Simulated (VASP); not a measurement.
Au, 1 atom in the cell. It takes space group Fm-3m (No. 225, cubic). The conventional cell has a = 4.186 Å, b = 4.186 Å, c = 4.186 Å, α = 90.00°, β = 90.00°, γ = 90.00°. Within 3.9 Å of Au (site symmetry m-3m) lie 12 Au at 2.96 Å. 

- Program: VASP 6.6.1
- Task: single point
- Functional: revPBE
- Potentials or basis: VASP PAW PBE potentials, release 64 (Au)
- Cutoff: 500 eV
- k mesh: 18 × 18 × 18
- Occupations: fermi-dirac, width 0.05 eV
- Spin: no spin polarisation
- Dipole correction: no
- Further INCAR settings: ALGO = Normal; EDIFF = 1e-06; NBANDS = 12

Potentials or basis: VASP PAW PBE potentials, release 64 (Au).

Command:

```sh
$ cat potpaw_PBE.64/Au/POTCAR > POTCAR
$ mpirun -np 1 vasp_std > vasp.out
```

Hardware: 1 thread of Intel Xeon 8481C, with other jobs on the host.

**Question.** Estimate the wall time of this run.

**Answer.** Wall time 20 s on 1 thread of Intel Xeon 8481C (shared host), peak memory 0.17 GiB. Counts: scf iterations 11, k points 195.
